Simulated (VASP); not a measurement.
# Si (Cmce) in VASP: single point with HSE06

Aim: the single point of Si with HSE06.

All numbers are computed with VASP 6.6.1; they aren't measurements. Logs are shortened: lines on timing, memory, paths and dates and some standing lists are left out, and cuts for length are marked.

## Step 1: The cell of the first run

It takes space group Cmce (No. 64, orthorhombic). The conventional cell has a = 8.750 Å, b = 5.155 Å, c = 5.183 Å, α = 90.00°, β = 90.00°, γ = 90.00°. Within 3.4 Å of Si (site symmetry 2) lie 10 Si at 2.60 to 2.84 Å. Si (site symmetry m) has 11 Si at 2.41 to 2.84 Å within 3.2 Å.

## Step 2: Single point, HSE06

Contents of POSCAR:

```
Si
1.0
    4.3752220000     -2.5773440000      0.0000000000
    4.3752220000      2.5773440000      0.0000000000
    0.0000000000      0.0000000000      5.1830670000
Si
8
Direct
    0.7942850000      0.7942850000      0.0000000000
    0.2942850000      0.2942850000      0.5000000000
    0.2057150000      0.2057150000      0.0000000000
    0.7057150000      0.7057150000      0.5000000000
    0.1556200000      0.8443800000      0.6741300000
    0.8443800000      0.1556200000      0.3258700000
    0.3443800000      0.6556200000      0.1741300000
    0.6556200000      0.3443800000      0.8258700000
```

Contents of INCAR.step1:

```
PREC = Accurate
ENCUT = 520
EDIFF = 1E-5
ISMEAR = -1
SIGMA = 0.05
LREAL = False
LASPH = True
NELM = 100
ALGO = Normal
ISIF = 2
LWAVE = True
LCHARG = False
GGA = PE
NBANDS = 26
KPAR = 2
```

Contents of INCAR.step2:

```
PREC = Accurate
ENCUT = 520
EDIFF = 1E-7
ISMEAR = -1
SIGMA = 0.05
LREAL = False
LASPH = True
NELM = 100
ALGO = Normal
ISIF = 2
LWAVE = False
LCHARG = False
GGA = PE
LHFCALC = True
HFSCREEN = 0.2079
PRECFOCK = Fast
ISTART = 1
NBANDS = 26
KPAR = 2
```

Contents of KPOINTS:

```
regular mesh
0
Gamma
  4 4 4
```

Potentials or basis: VASP PAW PBE potentials, release 64 (Si).

The run is started by

```
$ cat potpaw_PBE.64/Si/POTCAR > POTCAR
$ cp INCAR.step1 INCAR
$ mpirun -np 2 vasp_std > vasp.out
$ cp INCAR.step2 INCAR
$ mpirun -np 2 vasp_std > vasp.out
```

OUTCAR:

```text
PREC = Accurate
   ENCUT = 520
   EDIFF = 1E-7
   ISMEAR = -1
   LREAL = False
   LASPH = True
   NELM = 100
   ISIF = 2
   GGA = PE
   LHFCALC = True
   HFSCREEN = 0.2079
   PRECFOCK = Fast
   ISTART = 1

 ion  position               nearest neighbor table
   1  0.794  0.794  0.000-   5 2.60   6 2.60   7 2.68   8 2.68   3 2.69   3 2.69   4 2.70   4 2.70
                             8 2.84   7 2.84
   2  0.294  0.294  0.500-   7 2.60   8 2.60   6 2.68   5 2.68   4 2.69   4 2.69   3 2.70   3 2.70
                             6 2.84   5 2.84
   3  0.206  0.206  0.000-   5 2.60   6 2.60   7 2.68   8 2.68   1 2.69   1 2.69   2 2.70   2 2.70
                             8 2.84   7 2.84
   4  0.706  0.706  0.500-   7 2.60   8 2.60   6 2.68   5 2.68   2 2.69   2 2.69   1 2.70   1 2.70
                             6 2.84   5 2.84
   5  0.156  0.844  0.674-   6 2.41   3 2.60   1 2.60   4 2.68   2 2.68   8 2.69   8 2.69   7 2.77
                             7 2.77   2 2.84   4 2.84
   6  0.844  0.156  0.326-   5 2.41   3 2.60   1 2.60   4 2.68   2 2.68   7 2.69   7 2.69   8 2.77
                             8 2.77   2 2.84   4 2.84
   7  0.344  0.656  0.174-   8 2.41   4 2.60   2 2.60   3 2.68   1 2.68   6 2.69   6 2.69   5 2.77
                             5 2.77   3 2.84   1 2.84
   8  0.656  0.344  0.826-   7 2.41   4 2.60   2 2.60   3 2.68   1 2.68   5 2.69   5 2.69   6 2.77
                             6 2.77   3 2.84   1 2.84

  LATTYP: Found a base centered orthorhombic cell.
 ALAT       =     5.1546880000
 B/A-ratio  =     1.6975700566
 C/A-ratio  =     1.0055054739

  Lattice vectors:

 A1 = (  -4.3752220000,  -2.5773440000,   0.0000000000)
 A2 = (   4.3752220000,  -2.5773440000,   0.0000000000)
 A3 = (   0.0000000000,   0.0000000000,   5.1830670000)

Analysis of symmetry for initial positions (statically):
=====================================================================
 Subroutine PRICEL returns:
 Original cell was already a primitive cell.

 Routine SETGRP: Setting up the symmetry group for a
 base centered orthorhombic supercell.

 Subroutine GETGRP returns: Found  8 space group operations
 (whereof  4 operations were pure point group operations)
 out of a pool of  8 trial point group operations.

The static configuration has the point symmetry C_2h.
 The point group associated with its full space group is D_2h.

Analysis of symmetry for dynamics (positions and initial velocities):
=====================================================================
 Subroutine PRICEL returns:
 Original cell was already a primitive cell.

 Routine SETGRP: Setting up the symmetry group for a
 base centered orthorhombic supercell.

 Subroutine GETGRP returns: Found  8 space group operations
 (whereof  4 operations were pure point group operations)
 out of a pool of  8 trial point group operations.

The dynamic configuration has the point symmetry C_2h.
 The point group associated with its full space group is D_2h.

 Subroutine INISYM returns: Found  8 space group operations
 (whereof  4 operations are pure point group operations),
 and found     1 'primitive' translations

----------------------------------------------------------------------------------------

                                     Primitive cell

  volume of cell :     116.8932

  direct lattice vectors                    reciprocal lattice vectors
     4.375222000 -2.577344000  0.000000000     0.114279915 -0.193998162  0.000000000
     4.375222000  2.577344000  0.000000000     0.114279915  0.193998162  0.000000000
     0.000000000  0.000000000  5.183067000     0.000000000  0.000000000  0.192935959

  length of vectors
     5.077919815  5.077919815  5.183067000     0.225155915  0.225155915  0.192935959

  position of ions in fractional coordinates (direct lattice)
     0.794285000  0.794285000  0.000000000
     0.294285000  0.294285000  0.500000000
     0.205715000  0.205715000  0.000000000
     0.705715000  0.705715000  0.500000000
     0.155620000  0.844380000  0.674130000
     0.844380000  0.155620000  0.325870000
     0.344380000  0.655620000  0.174130000
     0.655620000  0.344380000  0.825870000

  ion indices of the primitive-cell ions
   primitive index   ion index
                 1           1
                 2           2
                 3           3
                 4           4
                 5           5
                 6           6
                 7           7
                 8           8

----------------------------------------------------------------------------------------

 KPOINTS: regular mesh

Automatic generation of k-mesh.
 Grid dimensions read from file:
 generate k-points for:    4    4    4

 Generating k-lattice:

  Cartesian coordinates                     Fractional coordinates (reciprocal lattice)
     0.028569979 -0.048499541  0.000000000     0.250000000  0.000000000  0.000000000
     0.028569979  0.048499541  0.000000000     0.000000000  0.250000000  0.000000000
     0.000000000  0.000000000  0.048233990     0.000000000  0.000000000  0.250000000

  Length of vectors
     0.056288979  0.056288979  0.048233990

  Shift w.r.t. Gamma in fractional coordinates (k-lattice)
     0.000000000  0.000000000  0.000000000

 Subroutine IBZKPT returns following result:
 ===========================================

 Found     21 irreducible k-points:

 Following reciprocal coordinates:
            Coordinates               Weight
  0.000000  0.000000  0.000000      1.000000
  0.250000  0.000000  0.000000      4.000000
  0.500000  0.000000  0.000000      2.000000
  0.250000  0.250000  0.000000      2.000000
  0.500000  0.250000  0.000000      4.000000
 -0.250000  0.250000  0.000000      2.000000
[... 13 lines left out ...]
 -0.250000  0.250000  0.500000      2.000000
  0.500000  0.500000  0.500000      1.000000
   k-points           NKPTS =     21   k-points in BZ     NKDIM =     64   number of bands    NBANDS=     26
   number of dos      NEDOS =    301   number of ions     NIONS =      8
   total plane-waves  NPLWV =  64000
   dimension x,y,z NGX =    40 NGY =   40 NGZ =   40
   dimension x,y,z NGXF=    80 NGYF=   80 NGZF=   80
   ions per type =               8
   NGX,Y,Z   is equivalent  to a cutoff of  13.10, 13.10, 12.83 a.u.
   NGXF,Y,Z  is equivalent  to a cutoff of  26.19, 26.19, 25.66 a.u.
 SYSTEM =  unknown system
   PREC   = accura    normal or accurate (medium, high low for compatibility)
   ISTART =      1    job   : 0-new  1-cont  2-samecut
   ICHARG =      0    charge: 1-file 2-atom 10-const
   ISPIN  =      1    spin polarized calculation?
   LNONCOLLINEAR =      F non collinear calculations
   LSORBIT =      F    spin-orbit coupling
   LASPH  =      T    aspherical Exc in radial PAW
   ENCUT  =  520.0 eV  38.22 Ry    6.18 a.u.   9.44  9.44  9.64*2*pi/ulx,y,z
   NELM   =    100;   NELMIN=  2; NELMDL=  0     # of ELM steps
   EDIFF  = 0.1E-06   stopping-criterion for ELM
   LREAL  =      F    real-space projection
   EDIFFG = 0.1E-05   stopping-criterion for IOM
   NSW    =      0    number of steps for IOM
   IBRION =     -1    ionic relax: 0-MD 1-quasi-New 2-CG
   NFREE  =      0    steps in history (QN), initial steepest desc. (CG)
   ISIF   =      2    stress and relaxation
   ISYM   =      3    0-nonsym 1-usesym 2-fastsym
   POTIM  = 0.5000    time-step for ionic-motion
   TEBEG  =    0.0;   TEEND  =   0.0 temperature during run
   PSTRESS=    0.0 pullay stress
   NELECT =      32.0000    total number of electrons
   NUPDOWN=      -1.0000    fix difference up-down
   EMIN   =  10.00;   EMAX   =-10.00  energy-range for DOS
   EFERMI =   0.00;   METHOD = LEGACY
   ISMEAR =    -1;   SIGMA  =   0.05  broadening in eV -4-tet -1-fermi 0-gaus
   EFERMI_NEDOS =   21; number of points for ismear=-14 and -15
   IALGO  =     38    algorithm
   IMIX   =      1    mixing-type and parameters
     AMIX     =   0.40;   BMIX     =  1.00
     AMIX_MAG =   1.60;   BMIX_MAG =  1.00
  volume/ion in A,a.u.               =      14.61        98.60
  Fermi-wavevector in a.u.,A,eV,Ry     =   1.062988  2.008756 15.373816  1.129944
  Thomas-Fermi vector in A             =   2.198458
   LORBIT       =      0    0 simple, 1 ext, 2 COOP (PROOUT), +10 PAW based schemes
   GGA     = PE    functional components
   LHFCALC =     T    Hartree Fock is set to
   PRECFOCK=fast      Normal, Fast or Accurate (Low or Medium for compatibility)
   ENCUT4O =  -1.0   cutoff for four orbital integrals eV
   NKREDX  =     1    reduce k-point grid by
   NKREDY  =     1    reduce k-point grid by
   NKREDZ  =     1    reduce k-point grid by
   AEXX    =    0.2500 exact exchange contribution
   HFSCREEN=    0.2079 screening length (either q_TF or 0.3 A-1)
   HFSCREENC=   0.2079 screening length for correlation (either q_TF or 0.3 A-1)
   ENCUTFOCK=  -1.0 apply spherical cutoff to Coloumb kernel
   IVDW    =     0    specifies the selected vdW correction
   LEPSILON=     F    determine dielectric tensor
   LRPA    =     F    only Hartree local field effects (RPA)
 non-spin polarized calculation
  energy-cutoff  :      520.00
  volume of cell :      116.89
 maximum number of plane-waves:      3175
 NGX is ok and might be reduce to    40

 number of electron      31.9999997 magnetization

 Free energy of the ion-electron system (eV)
  ---------------------------------------------------
  ext. energy  EPLUGINS =         0.00000000
  ---------------------------------------------------
  free energy    TOTEN  =       -45.67265804 eV

  energy without entropy =      -45.64718045  energy(sigma->0) =      -45.65991925

 E-fermi :   9.7796     XC(G=0):  -9.1528

 val. band max:        9.7763618238   @ k =   0.5000   0.5000   0.5000
 cond. band min:       9.8178970766   @ k =   0.5000   0.2500   0.0000
 fundamental gap:      0.0415352528
 Fermi energy:         9.7796227483

 k-point     1 :       0.0000    0.0000    0.0000
  band No.  band energies     occupation
      1      -6.2639      2.00000
      2      -0.6039      2.00000
      3      -0.0524      2.00000
      4       1.1443      2.00000
      5       1.6058      2.00000
      6       1.7019      2.00000
[... 18 lines left out ...]
     25      17.0811      0.00000
     26      17.1076      0.00000
[... 557 lines left out ...]
      4      -2.2583      2.00000
      5       0.7399      2.00000
      6       0.7399      2.00000
[... 18 lines left out ...]
     25      13.5090      0.00000
     26      13.5090      0.00000

------------------------ aborting loop because EDIFF is reached ----------------------------------------

  FORCE on cell =-STRESS in cart. coord.  units (eV):
  Direction    XX          YY          ZZ          XY          YZ          ZX
  --------------------------------------------------------------------------------------
  -------------------------------------------------------------------------------------
  Total        1.0260393     -2.0337988     -2.0803220      0.0000000      0.0000000      0.0000000
  in kB       14.0632367    -27.8759236    -28.5135863      0.0000000      0.0000000      0.0000000
  external PRESSURE =     -14.1087578 kB  Pullay stress =       0.0000000 kB

 VOLUME and BASIS-vectors are now :
 -----------------------------------------------------------------------------
  energy-cutoff  :      520.00
  volume of cell :      116.89
      direct lattice vectors                 reciprocal lattice vectors
     4.375222000 -2.577344000  0.000000000     0.114279915 -0.193998162  0.000000000
     4.375222000  2.577344000  0.000000000     0.114279915  0.193998162  0.000000000
     0.000000000  0.000000000  5.183067000     0.000000000  0.000000000  0.192935959

 POSITION                                       TOTAL-FORCE (eV/Angst)
 -----------------------------------------------------------------------------------
      6.95035      0.00000      0.00000         0.087796     -0.000000      0.000000
      2.57512      0.00000      2.59153         0.087796     -0.000000      0.000000
      1.80010      0.00000      0.00000        -0.087796     -0.000000      0.000000
      6.17532      0.00000      2.59153        -0.087796     -0.000000      0.000000
      4.37522      1.77517      3.49406         0.000000      0.095539     -0.026300
      4.37522     -1.77517      1.68901         0.000000     -0.095539      0.026300
      4.37522      0.80217      0.90253         0.000000     -0.095539     -0.026300
      4.37522     -0.80217      4.28054         0.000000      0.095539      0.026300
 -----------------------------------------------------------------------------------
    total drift:                                0.000000      0.000000     -0.000000

  FREE ENERGIE OF THE ION-ELECTRON SYSTEM (eV)
  ---------------------------------------------------
  free  energy   TOTEN  =       -45.6726580394 eV

  energy  without entropy=      -45.6471804538  energy(sigma->0) =      -45.65991925
```

Wall time 55 min (2 MPI ranks of Intel Xeon Platinum 8259CL at 2.50GHz (Skylake/Cascade Lake), shared host); peak memory 0.36 GiB.

What came out:

```yaml
Free_energy: -45.6727 eV
Pressure: -1.4 GPa
Largest_force: 0.099 eV/Å
Band_gap_on_the_k_mesh: zero (bands 16 and 17 overlap by 2.03 eV)
```

Forces in eV/Å, atoms in the order of the input:
```
Si   0.088  0.000  0.000
Si   0.088  0.000  0.000
Si  -0.088  0.000  0.000
Si  -0.088  0.000  0.000
Si   0.000  0.096 -0.026
Si   0.000 -0.096  0.026
Si   0.000 -0.096 -0.026
Si   0.000  0.096  0.026
```

Caveat: the PAW data sets were made with another functional, which shifts forces and pressure a little.

The gap in the log of VASP goes by the Fermi energy; the results here count the filled bands.